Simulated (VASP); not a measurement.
# ZnSe (F-43m) in VASP: notebook, part 2 of 2

VASP 6.6.1. Earlier steps stand in the parts before.

**4. Single point, PBE**

The input, INCAR:

```
ALGO = Normal ; EDIFF = 1E-6
ENCUT = 500 ; GGA = PE
GGA_COMPAT = False ; ISIF = 2
ISMEAR = 0 ; LASPH = True
LCHARG = False ; LREAL = False
LWAVE = False ; NBANDS = 16
NELM = 120 ; PREC = Accurate
SIGMA = 0.02
```

The input, KPOINTS:

```
k-points
0
Gamma
  12 12 12
```

The input, POSCAR:

```
ZnSe
1.0
    0.0000000000      2.8338000000      2.8338000000
    2.8338000000      0.0000000000      2.8338000000
    2.8338000000      2.8338000000      0.0000000000
Zn Se
1 1
Direct
    0.0000000000      0.0000000000      0.0000000000
    0.2500000000      0.2500000000      0.2500000000
```

Potentials or basis: VASP PAW PBE potentials, release 64 (Zn, Se).

The run is started by

```bash
$ cat potpaw_PBE.64/Zn/POTCAR potpaw_PBE.64/Se/POTCAR > POTCAR
$ mpirun -np 1 vasp_std > vasp.out
```

OUTCAR:

```text
EDIFF = 1E-6
   ENCUT = 500
   GGA = PE
   ISIF = 2
   ISMEAR = 0
   LASPH = True
   LREAL = False
   NELM = 120
   PREC = Accurate

 ion  position               nearest neighbor table
   1  0.000  0.000  0.000-   2 2.45   2 2.45   2 2.45   2 2.45
   2  0.250  0.250  0.250-   1 2.45   1 2.45   1 2.45   1 2.45

  LATTYP: Found a face centered cubic cell.
 ALAT       =     5.6676000000

  Lattice vectors:

 A1 = (   0.0000000000,   2.8338000000,   2.8338000000)
 A2 = (   2.8338000000,   0.0000000000,   2.8338000000)
 A3 = (   2.8338000000,   2.8338000000,   0.0000000000)

Analysis of symmetry for initial positions (statically):
=====================================================================
 Subroutine PRICEL returns:
 Original cell was already a primitive cell.

 Routine SETGRP: Setting up the symmetry group for a
 face centered cubic supercell.

 Subroutine GETGRP returns: Found 24 space group operations
 (whereof 24 operations were pure point group operations)
 out of a pool of 48 trial point group operations.

The static configuration has the point symmetry T_d .

Analysis of symmetry for dynamics (positions and initial velocities):
=====================================================================
 Subroutine PRICEL returns:
 Original cell was already a primitive cell.

 Routine SETGRP: Setting up the symmetry group for a
 face centered cubic supercell.

 Subroutine GETGRP returns: Found 24 space group operations
 (whereof 24 operations were pure point group operations)
 out of a pool of 48 trial point group operations.

The dynamic configuration has the point symmetry T_d .

 Subroutine INISYM returns: Found 24 space group operations
 (whereof 24 operations are pure point group operations),
 and found     1 'primitive' translations

[... 109 lines left out ...]
   ISMEAR =     0;   SIGMA  =   0.02  broadening in eV -4-tet -1-fermi 0-gaus
   EFERMI_NEDOS =   21; number of points for ismear=-14 and -15
   IALGO  =     38    algorithm
   IMIX   =      4    mixing-type and parameters
     AMIX     =   0.40;   BMIX     =  1.00
     AMIX_MAG =   1.60;   BMIX_MAG =  1.00
  volume/ion in A,a.u.               =      22.76       153.57
  Fermi-wavevector in a.u.,A,eV,Ry     =   1.201673  2.270834 19.647073  1.444019
  Thomas-Fermi vector in A             =   2.337476
   LORBIT       =      0    0 simple, 1 ext, 2 COOP (PROOUT), +10 PAW based schemes
   GGA     = PE    functional components
   LHFCALC =     F    Hartree Fock is set to
   AEXX    =    0.0000 exact exchange contribution
   IVDW    =     0    specifies the selected vdW correction
   LEPSILON=     F    determine dielectric tensor
   LRPA    =     F    only Hartree local field effects (RPA)
 non-spin polarized calculation
 Gauss-broadening in eV      SIGMA  =   0.02
  energy-cutoff  :      500.00
  volume of cell :       45.51
 maximum number of plane-waves:      1185
 NGX is ok and might be reduce to    30

 number of electron      18.0000012 magnetization

 Free energy of the ion-electron system (eV)
  ---------------------------------------------------
  ext. energy  EPLUGINS =         0.00000000
  ---------------------------------------------------
  free energy    TOTEN  =        -6.02076520 eV

  energy without entropy =       -6.02076520  energy(sigma->0) =       -6.02076520

 E-fermi :   1.7347     XC(G=0):  -9.3220

 val. band max:        1.6125353266   @ k =   0.0000   0.0000   0.0000
 cond. band min:       2.9030678188   @ k =   0.0000   0.0000   0.0000
 fundamental gap:      1.2905324922
 Fermi energy:         1.7346784112

 k-point     1 :       0.0000    0.0000    0.0000
  band No.  band energies     occupation
      1     -11.6467      2.00000
      2      -4.9329      2.00000
      3      -4.9329      2.00000
      4      -4.9329      2.00000
      5      -4.5631      2.00000
      6      -4.5631      2.00000
[... 433 lines left out ...]
      3      -4.8097      2.00000
      4      -4.5824      2.00000
      5      -4.5522      2.00000
      6      -4.3912      2.00000
[... 8 lines left out ...]
     15      13.3716      0.00000
     16      14.2421      0.00000

 [... further k-points ...]

------------------------ aborting loop because EDIFF is reached ----------------------------------------

  FORCE on cell =-STRESS in cart. coord.  units (eV):
  Direction    XX          YY          ZZ          XY          YZ          ZX
  --------------------------------------------------------------------------------------
  -------------------------------------------------------------------------------------
  Total        0.6646738      0.6646738      0.6646738      0.0000000      0.0000000     -0.0000000
  in kB       23.3981538     23.3981538     23.3981538      0.0000000      0.0000000     -0.0000000
  external PRESSURE =      23.3981538 kB  Pullay stress =       0.0000000 kB

 VOLUME and BASIS-vectors are now :
 -----------------------------------------------------------------------------
  energy-cutoff  :      500.00
  volume of cell :       45.51
      direct lattice vectors                 reciprocal lattice vectors
     0.000000000  2.833800000  2.833800000    -0.176441527  0.176441527  0.176441527
     2.833800000  0.000000000  2.833800000     0.176441527 -0.176441527  0.176441527
     2.833800000  2.833800000  0.000000000     0.176441527  0.176441527 -0.176441527

 POSITION                                       TOTAL-FORCE (eV/Angst)
 -----------------------------------------------------------------------------------
      0.00000      0.00000      0.00000        -0.000000     -0.000000     -0.000000
      1.41690      1.41690      1.41690         0.000000      0.000000      0.000000
 -----------------------------------------------------------------------------------
    total drift:                               -0.000000     -0.000000     -0.000000

  FREE ENERGIE OF THE ION-ELECTRON SYSTEM (eV)
  ---------------------------------------------------
  free  energy   TOTEN  =        -6.0207651971 eV

  energy  without entropy=       -6.0207651971  energy(sigma->0) =       -6.02076520
```

OSZICAR:

```text
N       E                     dE             d eps       ncg     rms          rms(c)
DAV:   1     0.865904584414E+02    0.86590E+02   -0.85816E+03  2304   0.126E+03
DAV:   2    -0.930108569029E+00   -0.87521E+02   -0.82038E+02  2640   0.248E+02
DAV:   3    -0.626664685900E+01   -0.53365E+01   -0.53198E+01  2808   0.601E+01
DAV:   4    -0.630847247538E+01   -0.41826E-01   -0.41822E-01  2816   0.576E+00
DAV:   5    -0.630867239416E+01   -0.19992E-03   -0.19992E-03  2920   0.357E-01    0.475E+00
DAV:   6    -0.603949813794E+01    0.26917E+00   -0.53103E-01  3400   0.238E+01    0.363E+00
DAV:   7    -0.602062960612E+01    0.18869E-01   -0.15541E-01  2632   0.350E+00    0.154E+00
DAV:   8    -0.602043254163E+01    0.19706E-03   -0.43552E-03  3096   0.659E-01    0.451E-01
DAV:   9    -0.602066366432E+01   -0.23112E-03   -0.10751E-03  2672   0.249E-01    0.665E-02
DAV:  10    -0.602076897002E+01   -0.10531E-03   -0.18503E-04  2952   0.102E-01    0.211E-02
DAV:  11    -0.602076390187E+01    0.50682E-05   -0.34865E-05  2688   0.501E-02    0.480E-03
DAV:  12    -0.602076504715E+01   -0.11453E-05   -0.47849E-06  3024   0.130E-02    0.282E-03
DAV:  13    -0.602076519715E+01   -0.14999E-06   -0.50762E-07  2224   0.539E-03
   1 F= -.60207652E+01 E0= -.60207652E+01  d E =-.124163E-20
```

Run time: 44 s. Hardware: 1 thread of Intel Xeon 8481C, shared host; peak memory 0.2 GiB.

Results:

| Item | Value |
| --- | --- |
| Free energy | -6.0208 eV |
| Pressure | 2.3 GPa |
| Band gap on the k mesh | 1.29 eV |

**5. Single point, PBE**

The input, INCAR:

```
SYSTEM = ZnSe
ALGO = Normal ; EDIFF = 1E-6
ENCUT = 500 ; GGA = PE
GGA_COMPAT = .False. ; ISIF = 2
ISMEAR = 0 ; LASPH = .True.
LCHARG = .True. ; LELF = .True.
LREAL = .False. ; LVHAR = .True.
LWAVE = .False. ; NBANDS = 16
NELM = 120 ; PREC = Accurate
SIGMA = 0.02
```

The input, KPOINTS:

```
k-points
0
Gamma
  14 14 14
  0 0 0
```

POSCAR is that of step 4.

Potentials or basis: VASP PAW PBE potentials, release 64 (Zn, Se).

The run is started by

```bash
$ cat potpaw_PBE.64/Zn/POTCAR potpaw_PBE.64/Se/POTCAR > POTCAR
$ mpirun -np 1 vasp_std > vasp.out
```

OUTCAR:

```text
SYSTEM = ZnSe
   EDIFF = 1E-6
   ENCUT = 500
   GGA = PE
   ISIF = 2
   ISMEAR = 0
   LASPH = .True.
   LREAL = .False.
   NELM = 120
   PREC = Accurate

 ion  position               nearest neighbor table
   1  0.000  0.000  0.000-   2 2.45   2 2.45   2 2.45   2 2.45
   2  0.250  0.250  0.250-   1 2.45   1 2.45   1 2.45   1 2.45

  LATTYP: Found a face centered cubic cell.
 ALAT       =     5.6676000000

  Lattice vectors:

 A1 = (   0.0000000000,   2.8338000000,   2.8338000000)
 A2 = (   2.8338000000,   0.0000000000,   2.8338000000)
 A3 = (   2.8338000000,   2.8338000000,   0.0000000000)

Analysis of symmetry for initial positions (statically):
=====================================================================
 Subroutine PRICEL returns:
 Original cell was already a primitive cell.

 Routine SETGRP: Setting up the symmetry group for a
 face centered cubic supercell.

 Subroutine GETGRP returns: Found 24 space group operations
 (whereof 24 operations were pure point group operations)
 out of a pool of 48 trial point group operations.

The static configuration has the point symmetry T_d .

Analysis of symmetry for dynamics (positions and initial velocities):
[... 163 lines left out ...]
 cond. band min:       2.9030488077   @ k =   0.0000   0.0000   0.0000
 fundamental gap:      1.2905430223
 Fermi energy:         1.7161289425

 k-point     1 :       0.0000    0.0000    0.0000
  band No.  band energies     occupation
      1     -11.6467      2.00000
      2      -4.9329      2.00000
      3      -4.9329      2.00000
      4      -4.9329      2.00000
      5      -4.5631      2.00000
      6      -4.5631      2.00000
[... 433 lines left out ...]
      3      -4.8497      2.00000
      4      -4.8406      2.00000
      5      -4.5799      2.00000
      6      -4.5459      2.00000
[... 8 lines left out ...]
     15      13.3823      0.00000
     16      13.9210      0.00000

 [... further k-points ...]

------------------------ aborting loop because EDIFF is reached ----------------------------------------

  FORCE on cell =-STRESS in cart. coord.  units (eV):
  Direction    XX          YY          ZZ          XY          YZ          ZX
  --------------------------------------------------------------------------------------
  -------------------------------------------------------------------------------------
  Total        0.6647624      0.6647624      0.6647624      0.0000000     -0.0000000     -0.0000000
  in kB       23.4012700     23.4012700     23.4012700      0.0000000     -0.0000000     -0.0000000
  external PRESSURE =      23.4012700 kB  Pullay stress =       0.0000000 kB

 VOLUME and BASIS-vectors are now :
 -----------------------------------------------------------------------------
  energy-cutoff  :      500.00
  volume of cell :       45.51
      direct lattice vectors                 reciprocal lattice vectors
     0.000000000  2.833800000  2.833800000    -0.176441527  0.176441527  0.176441527
     2.833800000  0.000000000  2.833800000     0.176441527 -0.176441527  0.176441527
     2.833800000  2.833800000  0.000000000     0.176441527  0.176441527 -0.176441527

 POSITION                                       TOTAL-FORCE (eV/Angst)
 -----------------------------------------------------------------------------------
      0.00000      0.00000      0.00000        -0.000000      0.000000      0.000000
      1.41690      1.41690      1.41690         0.000000     -0.000000     -0.000000
 -----------------------------------------------------------------------------------
    total drift:                               -0.000000     -0.000000     -0.000000

  FREE ENERGIE OF THE ION-ELECTRON SYSTEM (eV)
  ---------------------------------------------------
  free  energy   TOTEN  =        -6.0207883556 eV

  energy  without entropy=       -6.0207883556  energy(sigma->0) =       -6.02078836
```

stdout:

```text
POSCAR found type information on POSCAR ZnSe
 POSCAR found :  2 types and       2 ions
 scaLAPACK will be used
 LDA part: xc-table for (Slater+PW92), standard interpolation
 POSCAR, INCAR and KPOINTS ok, starting setup
 FFT: planning ... GRIDC
 FFT: planning ... GRID_SOFT
 FFT: planning ... GRID
 WAVECAR not read
 entering main loop
```

Wall time 62 s (1 thread of Intel Xeon 8481C, shared host); peak memory 0.22 GiB.

Results:

```
Free energy            : -6.0208 eV
Pressure               : 2.3 GPa
Band gap on the k mesh : 1.29 eV
```

Levels at points of the mesh, in eV from the valence-band top:
| k point | band 7 | band 8 | band 9 | band 10 | band 11 | band 12 |
| --- | --- | --- | --- | --- | --- | --- |
| (0.00, 0.00, 0.00) | 0.00 | 0.00 | 0.00 | 1.29 | 5.80 | 5.80 |
| (0.50, 0.00, 0.00) | -5.23 | -0.87 | -0.87 | 2.54 | 6.38 | 6.38 |
| (0.50, 0.50, 0.00) | -4.75 | -2.19 | -2.19 | 2.98 | 3.46 | 10.74 |

A k mesh can miss the band edges.

**6. Overview**

```csv
k mesh,gap on the mesh (eV),pressure (GPa)
6 × 6 × 6,1.29,2.4
4 × 4 × 4,1.28,2.7
12 × 12 × 12,1.29,2.3
14 × 14 × 14,1.29,2.3
```

Alike in all rows: task single point; level PBE; potentials or basis VASP PAW PBE potentials, release 64 (Zn, Se); no spin polarisation; cell as given; cutoff (eV) 500; smearing gaussian 0.02 eV.

Caveats: some runs use coarse meshes.

Total energies depend on the potentials used, so only differences within one code and one set of settings carry meaning.
